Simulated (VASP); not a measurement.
Set up this calculation in VASP 6.6.1, as the native input.

```
Task                   : single point
Functional             : LDA
Potentials or basis    : VASP PAW LDA potentials, release 64 (W_sv, S)
Cutoff                 : 500 eV
k mesh                 : 6 × 6 × 2
Occupations            : gaussian, width 0.01 eV
Spin                   : no spin polarisation
Dipole correction      : no
Further INCAR settings : ALGO = Normal; EDIFF = 1e-06; NBANDS = 35
```

The structure of WS2 lies in POSCAR:

```
WS2
1.0
    3.1580916411      0.0000000000      0.0000000000
   -1.5790458206      2.7349875887      0.0000000000
    0.0000000000      0.0000000000     12.1048016420
W S
2 4
Direct
    0.3333333333      0.6666666667      0.2500000000
    0.6666666667      0.3333333333      0.7500000000
    0.3333333333      0.6666666667      0.6218906211
    0.6666666667      0.3333333333      0.1218906211
    0.3333333333      0.6666666667      0.8781093789
    0.6666666667      0.3333333333      0.3781093789
```

This cell differs from its parent crystal: film at in-plane strain +0.01.

These files were run (other wordings do the same):

INCAR

```
PREC = Accurate
ENCUT = 500
EDIFF = 1E-6
ISMEAR = 0
SIGMA = 0.01
LREAL = F
LASPH = T
NELM = 120
ALGO = Normal
ISIF = 2
LWAVE = F
LCHARG = F
NBANDS = 35
GGA_COMPAT = F
```

KPOINTS

```
Automatic mesh
0
Gamma
  6 6 2
```

Potentials or basis: VASP PAW LDA potentials, release 64 (W_sv, S).

Command:

```sh
$ cat potpaw_LDA.64/W_sv/POTCAR potpaw_LDA.64/S/POTCAR > POTCAR
$ mpirun -np 1 vasp_std > vasp.out
```

Results of the run:

```
Pressure               : -1.7 GPa
Largest force          : 0.046 eV/Å
Band gap on the k mesh : 0.83 eV (least direct gap 1.75 eV)
```

Caveat: the cell differs from its parent crystal (film at in-plane strain +0.01); spin-orbit coupling is left out, which moves the levels of the heavy elements.

Run time: 62 s on 1 thread of Intel Xeon 8481C, on a shared host, peak memory 0.2 GiB.
